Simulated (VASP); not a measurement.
Write the native input for VASP 6.6.1 that does the following.

| Property | Result |
| --- | --- |
| Task | single point |
| Functional | PBE |
| Potentials or basis | VASP PAW PBE potentials, release 64 (Nd, Hf_pv) |
| Cutoff | 600 eV |
| k mesh | 5 × 5 × 4 |
| Occupations | gaussian, width 0.2 eV |
| Spin | no spin polarisation |
| Dipole correction | no |
| Further INCAR settings | ALGO = Normal; EDIFF = 1e-06; NBANDS = 30 |

The structure of NdHf3 lies in POSCAR:

```
NdHf3
1.0
    6.1593322579     -0.0000000037      0.0000000000
   -3.0796661257      5.3341382075      0.0000000000
    0.0000000000      0.0000000000      3.0729654749
Nd Hf
1 3
Direct
    0.0000000000      0.0000000000      0.5000000000
    0.5000000000      0.0000000000      0.0000000000
    0.0000000000      0.5000000000      0.0000000000
    0.5000000000      0.5000000000      0.0000000000
```

The cell was generated, and may not be a known phase.

These files were run (other wordings do the same):

INCAR

```
SYSTEM = NdHf3
ALGO     = Normal         ! electronic algorithm
EDIFF    = 1E-6           ! SCF threshold, eV
ENCUT    = 600            ! plane-wave cutoff, eV
GGA      = PE             ! functional
GGA_COMPAT= .FALSE.      
ISIF     = 2              ! what is computed and relaxed
ISMEAR   = 0              ! smearing method
LASPH    = .TRUE.         ! aspherical terms in the spheres
LCHARG   = .TRUE.         ! write CHGCAR
LELF     = .TRUE.         ! ELF
LMAXMIX  = 6              ! l up to which the mixer works
LREAL    = .FALSE.        ! projectors in reciprocal space
LVHAR    = .TRUE.       
LWAVE    = .FALSE.        ! write WAVECAR
NBANDS   = 30             ! bands
NELM     = 200            ! most SCF steps
PREC     = Accurate       ! precision mode
SIGMA    = 0.2            ! smearing width, eV
```

KPOINTS

```
k-points
0
G
  5 5 4
  0 0 0
```

Potentials or basis: VASP PAW PBE potentials, release 64 (Nd, Hf_pv).

Run with:

```bash
$ cat potpaw_PBE.64/Nd/POTCAR potpaw_PBE.64/Hf_pv/POTCAR > POTCAR
$ mpirun -np 1 vasp_std > vasp.out
```

Results of the run:

The pressure is -4.3 GPa and the band gap on the k mesh is zero (bands 22 and 23 overlap by 0.45 eV).

Caveat: the k points lie up to 0.51 Å⁻¹ apart; spin-orbit coupling is left out, which moves the levels of the heavy elements; semilocal functionals describe open f shells poorly, which spoils levels, moments and volumes.

It took 2.5 min on 1 thread of Intel(R) Xeon(R) Processor (Emerald Rapids) (shared host), peak memory 0.28 GiB.
